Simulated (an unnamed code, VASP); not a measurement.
# Two plane-wave programs on FeSi3

```
CELL_PARAMETERS angstrom
4.08362 0.00000 0.00000
-2.04181 3.53651 0.00000
0.00000 0.00000 7.15525
ATOMIC_POSITIONS crystal
Fe 0.33333 0.66667 0.25000
Fe 0.66667 0.33333 0.75000
Si 0.00000 0.00000 0.25000
Si 0.00000 0.00000 0.75000
Si 0.33333 0.66667 0.57862
Si 0.66667 0.33333 0.07862
Si 0.33333 0.66667 0.92138
Si 0.66667 0.33333 0.42138
```

Alike in both runs: functional PBE; k mesh 12 × 12 × 6; occupations gaussian, width 0.1 eV; no spin polarisation.

The unnamed code relaxed the structure, and its values are those at the end. VASP's run is a single point on that final structure, the one shown.

|  | VASP | unnamed code |
| --- | --- | --- |
| version | VASP 6.6.1 | unnamed code |
| potentials or method | VASP PAW PBE potentials, release 64 (Fe, Si), cutoff 600 eV | scalar-relativistic, plane waves, PAW |
| valence electrons in the cell | 40 | 56 |

|  | VASP | unnamed code | unnamed code less VASP |
| --- | --- | --- | --- |
| gap on the k mesh at the Fermi level (eV) | none | none | - |
| pressure (GPa) | 0.0 | 0.0 | +0.01 |

A gap of «none» marks a metal or a gap that the smearing closes. The functional is the same, so the differences come from potentials, cutoffs and numerics. VASP's potentials hold 40 valence electrons a cell and the unnamed code's 56, so a difference there can come from the potentials and not from the codes.

How long it took:

|  | unnamed code | VASP |
| --- | --- | --- |
| wall time | 63 s | not given |
| run on | 1 thread | 1 core |
| processor | Arm Neoverse V2 | Intel Xeon 8259CL |
| launch command | `dft run input.yaml --threads 1 --pin off --max-ram 2560MiB --backend cpu --events-out ev --progress --plain --runs-dir out` | `mpirun -np 1 vasp_std > vasp.out` |

Each time is that of a single run on a host shared with other jobs, which can slow it. The unnamed code's time covers its whole relaxation, of 4 steps. The unnamed code was a development build. These times show the scale of the cost.
